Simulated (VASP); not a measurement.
Write the native input for VASP 6.6.1 that does the following.

```
Task                   : relaxation of cell and atoms
Functional             : LDA
Potentials or basis    : VASP PAW LDA potentials, release 64 (Rh_pv)
Cutoff                 : 500 eV
k mesh                 : 20 × 20 × 20
Occupations            : gaussian, width 0.1 eV
Spin                   : no spin polarisation
Dipole correction      : no
Further INCAR settings : ALGO = Normal; EDIFF = 1e-07; IBRION = 2; EDIFFG = -0.002; NSW = 100; ISIF = 3
```

The structure of Rh lies in POSCAR:

```
Rh
1.0
    0.0000000000      1.8789959223      1.8789959223
    1.8789959223      0.0000000000      1.8789959223
    1.8789959223      1.8789959223      0.0000000000
Rh
1
Direct
    0.0000000000      0.0000000000      0.0000000000
```

These files were run (other wordings do the same):

INCAR

```
PREC = Accurate
ENCUT = 500
EDIFF = 1E-7
ISMEAR = 0
SIGMA = 0.1
LREAL = F
LASPH = T
NELM = 120
ALGO = Normal
ISIF = 3
LWAVE = F
LCHARG = F
GGA = CA
IBRION = 2
NSW = 100
EDIFFG = -0.002
GGA_COMPAT = F
NELMIN = 4
```

KPOINTS

```
regular mesh
0
Gamma
  20 20 20
```

Potentials or basis: VASP PAW LDA potentials, release 64 (Rh_pv).

Launch:

```bash
$ cat potpaw_LDA.64/Rh_pv/POTCAR > POTCAR
$ mpirun -np 1 vasp_std > vasp.out
```

Results of the run:

The relaxed volume is 13.26 Å³/atom. The relaxed cell is a = 2.657 Å, b = 2.657 Å, c = 2.657 Å, α = 60.00°, β = 60.00°, γ = 60.00°. The space group after relaxing (to 0.1 Å) is Fm-3m (No. 225) and the energy gained by relaxing is 0.0 meV/atom. The ionic steps are 3 and the pressure after relaxing is 0.0 GPa. The band gap on the k mesh is zero (an odd number of electrons rules out a gap without spin polarisation).

It took 72 s on 1 thread of Intel(R) Xeon(R) Processor (Emerald Rapids), on a shared host, peak memory 0.15 GiB.
